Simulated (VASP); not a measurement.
**MgO: single point with PBEsol**

MgO:

```
Mg O
1.0
     4.21494    0.00000    0.00000
     0.00000   -4.21494    0.00000
     0.00000    0.00000   -4.21494
Mg O
4 4
Direct
  0.00000 0.00000 0.12574
  0.50000 0.50000 0.00000
  0.50000 0.00000 0.50000
  0.00000 0.50000 0.50000
  0.50000 0.00000 0.00000
  0.00000 0.50000 0.00000
  0.00000 0.00000 0.50000
  0.50000 0.50000 0.50000
```

This cell differs from its parent crystal: atom 1 (Mg) moved by +0.000 Å along [1 1 0] and -0.530 Å along [0 0 1].

- Program: VASP 6.6.1
- Task: single point
- Functional: PBEsol
- Potentials or basis: VASP PAW PBE potentials, release 64 (Mg_sv, O)
- Cutoff: 840 eV
- k mesh: 6 × 6 × 6
- Occupations: gaussian, width 0.05 eV
- Spin: no spin polarisation
- Dipole correction: no
- Further INCAR settings: ALGO = Normal; EDIFF = 1e-06; NBANDS = 42

```
Pressure               : 11.6 GPa
Largest force          : 12.838 eV/Å
Band gap on the k mesh : 4.52 eV
```

Forces on the atoms (eV/Å):
```
Mg   0.000  0.000 12.838
Mg   0.000  0.000  0.343
Mg   0.000  0.000 -1.379
Mg   0.000  0.000 -1.379
O    0.000  0.000 -0.862
O    0.000  0.000 -0.862
O    0.000  0.000 -8.836
O    0.000  0.000  0.137
```

Stress tensor (GPa, compression positive):
```
 1.10  0.00  0.00
 0.00  1.10  0.00
 0.00  0.00 32.59
```

Levels at points of the mesh, in eV from the valence-band top:
| k point | band 29 | band 30 | band 31 | band 32 | band 33 | band 34 | band 35 | band 36 |
| --- | --- | --- | --- | --- | --- | --- | --- | --- |
| (0.00, 0.00, 0.00) | -1.26 | -0.04 | 0.00 | 0.00 | 4.52 | 8.82 | 9.03 | 9.03 |
| (0.50, 0.00, 0.00) | -0.85 | -0.71 | -0.69 | -0.68 | 7.88 | 7.90 | 10.54 | 10.89 |
| (0.00, 0.00, 0.50) | -1.05 | -1.05 | -0.49 | -0.49 | 7.38 | 8.07 | 10.23 | 11.04 |
| (0.50, 0.50, 0.00) | -0.96 | -0.96 | -0.48 | -0.27 | 9.11 | 9.16 | 9.34 | 9.34 |
| (0.00, 0.50, 0.50) | -0.85 | -0.67 | -0.60 | -0.48 | 8.79 | 9.05 | 9.54 | 9.66 |
| (0.50, 0.50, 0.50) | -0.63 | -0.57 | -0.48 | -0.26 | 7.53 | 7.53 | 7.84 | 7.84 |

Wall time 3 min on 1 thread of AMD EPYC 7R43 64-Core Processor (Zen 3) (shared host), peak memory 0.31 GiB.

Caveat: the cell differs from its parent crystal (atom 1 (Mg) moved by +0.000 Å along [1 1 0] and -0.530 Å along [0 0 1]); the stress differs along the axes, from 1 to 33 GPa; the PAW data sets were made with another functional, which shifts forces and pressure a little.
